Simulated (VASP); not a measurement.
# C in VASP: single point with PBEsol+D4

Aim: the single point of C with PBEsol+D4.

Everything below comes from runs of VASP 6.6.1. Logs are shortened: lines on timing, memory, paths and dates and some standing lists are left out, and cuts for length are marked.

**1. The cell of the first run**

The cell holds a slab with vacuum, 6 atoms: a = 4.255 Å, b = 4.255 Å, c = 25.220 Å, α = 90.00°, β = 90.00°, γ = 120.00°.

**2. Single point, PBEsol+D4**

INCAR reads:

```
PREC = Accurate ; ENCUT = 520
EDIFF = 1E-6 ; ISMEAR = 0
SIGMA = 0.04 ; LREAL = F
LASPH = T ; NELM = 120
ALGO = Normal ; ISIF = 2
LWAVE = F ; LCHARG = F
LDIPOL = T ; IDIPOL = 3
DIPOL = 0.5 0.5 0.299 ; GGA = PS
IVDW = 13 ; NBANDS = 21
GGA_COMPAT = F ; NELMDL = -8
```

KPOINTS reads:

```
regular mesh
0
Gamma
  9 9 1
```

POSCAR reads:

```
C
1.0
    0.0000000000      4.2554202740      0.0000000000
   -3.6853020611     -2.1277101370      0.0000000000
    0.0000000000      0.0000000000     25.2200000000
C
6
Direct
    0.6666670000      0.6666670000      0.2987298559
    0.3332404931      0.9999204733      0.2987299120
    0.9999875287      0.3332406832      0.2987298803
    0.3332404042      0.3332406033      0.2987298856
    0.9999875733      0.6666675908      0.2987298480
    0.6666673967      0.9999204409      0.2987299060
```

Potentials or basis: VASP PAW PBE potentials, release 64 (C).

Command:

```
> cat potpaw_PBE.64/C/POTCAR > POTCAR
> mpirun -np 1 vasp_std > vasp.out
```

OUTCAR:

```text
PREC = Accurate
   ENCUT = 520
   EDIFF = 1E-6
   ISMEAR = 0
   LREAL = F
   LASPH = T
   NELM = 120
   ISIF = 2
   GGA = PS
   IVDW = 13
   NELMDL = -8

 ion  position               nearest neighbor table
   1  0.667  0.667  0.299-   6 1.42   5 1.42   4 1.42
   2  0.333  1.000  0.299-   5 1.42   4 1.42   6 1.42
   3  1.000  0.333  0.299-   4 1.42   6 1.42   5 1.42
   4  0.333  0.333  0.299-   3 1.42   2 1.42   1 1.42
   5  1.000  0.667  0.299-   2 1.42   1 1.42   3 1.42
   6  0.667  1.000  0.299-   1 1.42   3 1.42   2 1.42

  LATTYP: Found a hexagonal cell.
 ALAT       =     4.2554202740
 C/A-ratio  =     5.9265591589

  Lattice vectors:

 A1 = (   0.0000000000,   4.2554202740,   0.0000000000)
 A2 = (  -3.6853020611,  -2.1277101370,   0.0000000000)
 A3 = (   0.0000000000,   0.0000000000,  25.2200000000)

Analysis of symmetry for initial positions (statically):
=====================================================================
 Subroutine PRICEL returns:
 Original cell was already a primitive cell.

 Routine SETGRP: Setting up the symmetry group for a
 hexagonal supercell.

 Subroutine GETGRP returns: Found 12 space group operations
 (whereof  1 operations were pure point group operations)
 out of a pool of 24 trial point group operations.

The static configuration has the point symmetry C_1 .
 The point group associated with its full space group is D_3h.

Analysis of symmetry for dynamics (positions and initial velocities):
=====================================================================
 Subroutine PRICEL returns:
 Original cell was already a primitive cell.

 Routine SETGRP: Setting up the symmetry group for a
 hexagonal supercell.

 Subroutine GETGRP returns: Found 12 space group operations
 (whereof  1 operations were pure point group operations)
 out of a pool of 24 trial point group operations.

The dynamic configuration has the point symmetry C_1 .
 The point group associated with its full space group is D_3h.

 Subroutine INISYM returns: Found 12 space group operations
 (whereof  1 operations are pure point group operations),
 and found     1 'primitive' translations

----------------------------------------------------------------------------------------

                                     Primitive cell

  volume of cell :     395.5129

  direct lattice vectors                    reciprocal lattice vectors
[... 91 lines left out ...]
   TEBEG  =    0.0;   TEEND  =   0.0 temperature during run
   PSTRESS=    0.0 pullay stress
   NELECT =      24.0000    total number of electrons
   NUPDOWN=      -1.0000    fix difference up-down
   EMIN   =  10.00;   EMAX   =-10.00  energy-range for DOS
   EFERMI =   0.00;   METHOD = LEGACY
   ISMEAR =     0;   SIGMA  =   0.04  broadening in eV -4-tet -1-fermi 0-gaus
   EFERMI_NEDOS =   21; number of points for ismear=-14 and -15
   IALGO  =     38    algorithm
   IMIX   =      4    mixing-type and parameters
     AMIX     =   0.40;   BMIX     =  1.00
     AMIX_MAG =   1.60;   BMIX_MAG =  1.00
  volume/ion in A,a.u.               =      65.92       444.84
  Fermi-wavevector in a.u.,A,eV,Ry     =   0.643317  1.215693  5.630863  0.413857
  Thomas-Fermi vector in A             =   1.710277
   LORBIT       =      0    0 simple, 1 ext, 2 COOP (PROOUT), +10 PAW based schemes
   GGA     = PS    functional components
   LHFCALC =     F    Hartree Fock is set to
   AEXX    =    0.0000 exact exchange contribution
   IVDW    =    13    specifies the selected vdW correction
   LEPSILON=     F    determine dielectric tensor
   LRPA    =     F    only Hartree local field effects (RPA)
 non-spin polarized calculation
 Gauss-broadening in eV      SIGMA  =   0.04
  energy-cutoff  :      520.00
  volume of cell :      395.51
 maximum number of plane-waves:     10716
 NGX is ok and might be reduce to    32

 dipolmoment           0.000000      0.000000     -0.000000 electrons x Angstroem

 number of electron      24.0000000 magnetization

 dipolmoment           0.000000      0.000000      0.000004 electrons x Angstroem

 Free energy of the ion-electron system (eV)
  ---------------------------------------------------
  ext. energy  EPLUGINS =         0.00000000
  ---------------------------------------------------
  free energy    TOTEN  =       -57.84155633 eV

  energy without entropy =      -57.84044734  energy(sigma->0) =      -57.84100184

 E-fermi :  -3.0985     XC(G=0):  -1.7197

 val. band max:       -3.1013364850   @ k =   0.0000   0.0000   0.0000
 cond. band min:      -3.0957485063   @ k =   0.0000   0.0000   0.0000
 fundamental gap:      0.0055879787
 Fermi energy:        -3.0985403371

 k-point     1 :       0.0000    0.0000    0.0000
  band No.  band energies     occupation
      1     -22.6720      2.00000
      2     -15.6678      2.00000
      3     -15.6678      2.00000
      4     -15.6636      2.00000
      5     -15.6636      2.00000
      6     -13.7840      2.00000
[... 277 lines left out ...]
     20       4.6871      0.00000
     21       4.6914      0.00000

------------------------ aborting loop because EDIFF is reached ----------------------------------------

 vacuum level on the upper side and lower side of the slab       (xc-potential included)        -0.007        -0.007

  DFT-D4 for vdW energy calculation

  Edisp (eV):   -0.29320

  FORCE on cell =-STRESS in cart. coord.  units (eV):
  Direction    XX          YY          ZZ          XY          YZ          ZX
  --------------------------------------------------------------------------------------
  -------------------------------------------------------------------------------------
  Total       0.37684     0.37684    -0.03134     0.00000     0.00000    -0.00000
  in kB       1.52652     1.52652    -0.12697     0.00000     0.00000    -0.00000
  external pressure =        0.98 kB  Pullay stress =        0.00 kB

 VOLUME and BASIS-vectors are now :
 -----------------------------------------------------------------------------
  energy-cutoff  :      520.00
  volume of cell :      395.51
      direct lattice vectors                 reciprocal lattice vectors
     0.000000000  4.255420274  0.000000000    -0.135674089  0.234994416  0.000000000
    -3.685302061 -2.127710137  0.000000000    -0.271348178  0.000000000  0.000000000
     0.000000000  0.000000000 25.220000000     0.000000000  0.000000000  0.039651071

 POSITION                                       TOTAL-FORCE (eV/Angst)
 -----------------------------------------------------------------------------------
     -2.45687      1.41847      7.53397         0.008439     -0.001046      0.000000
     -3.68501     -0.70946      7.53397        -0.003314      0.007832     -0.000000
     -1.22809      3.54633      7.53397        -0.005125     -0.006786      0.000000
     -1.22809      0.70904      7.53397        -0.005125      0.006786      0.000000
     -2.45687      2.83689      7.53397         0.008439      0.001046      0.000000
     -3.68501      0.70941      7.53397        -0.003314     -0.007832      0.000000
 -----------------------------------------------------------------------------------
    total drift:                               -0.000442     -0.000092      0.000610

  FREE ENERGIE OF THE ION-ELECTRON SYSTEM (eV)
  ---------------------------------------------------
  free  energy   TOTEN  =       -58.1347540143 eV

  energy  without entropy=      -58.1336450237  energy(sigma->0) =      -58.13419952

 vacuum level on the upper side and lower side of the slab         1.192         1.192
```

OSZICAR:

```text
N       E                     dE             d eps       ncg     rms          rms(c)
DAV:   1     0.175255448360E+03    0.17526E+03   -0.86360E+03   584   0.795E+02
DAV:   2    -0.315167259847E+02   -0.20677E+03   -0.19812E+03   787   0.181E+02
DAV:   3    -0.610692573258E+02   -0.29553E+02   -0.29481E+02   686   0.787E+01
[... 16 lines left out ...]
DAV:  20    -0.578415251471E+02   -0.37777E-04   -0.81968E-07   494   0.365E-03    0.121E-03
DAV:  21    -0.578415478767E+02   -0.22730E-04   -0.17856E-07   449   0.165E-03    0.462E-04
DAV:  22    -0.578415542241E+02   -0.63475E-05   -0.46797E-08   431   0.772E-04    0.363E-04
DAV:  23    -0.578415561212E+02   -0.18971E-05   -0.17863E-08   464   0.508E-04    0.855E-05
DAV:  24    -0.578415563336E+02   -0.21239E-06   -0.13718E-09   480   0.211E-04
   1 F= -.58134754E+02 E0= -.58134200E+02  d E =-.110899E-02
```

It took 2.3 min on 1 thread of Intel Xeon 8481C, shared host; peak memory 0.46 GiB.

What came out:

```
Free energy                : -58.1348 eV
Largest force              : 0.009 eV/Å
Dispersion energy per atom : -0.049 eV
```

Forces on the atoms (eV/Å):
```
C    0.008 -0.001  0.000
C   -0.003  0.008  0.000
C   -0.005 -0.007  0.000
C   -0.005  0.007  0.000
C    0.008  0.001  0.000
C   -0.003 -0.008  0.000
```

Caveat: the PAW data sets were made with another functional, which shifts forces and pressure a little.
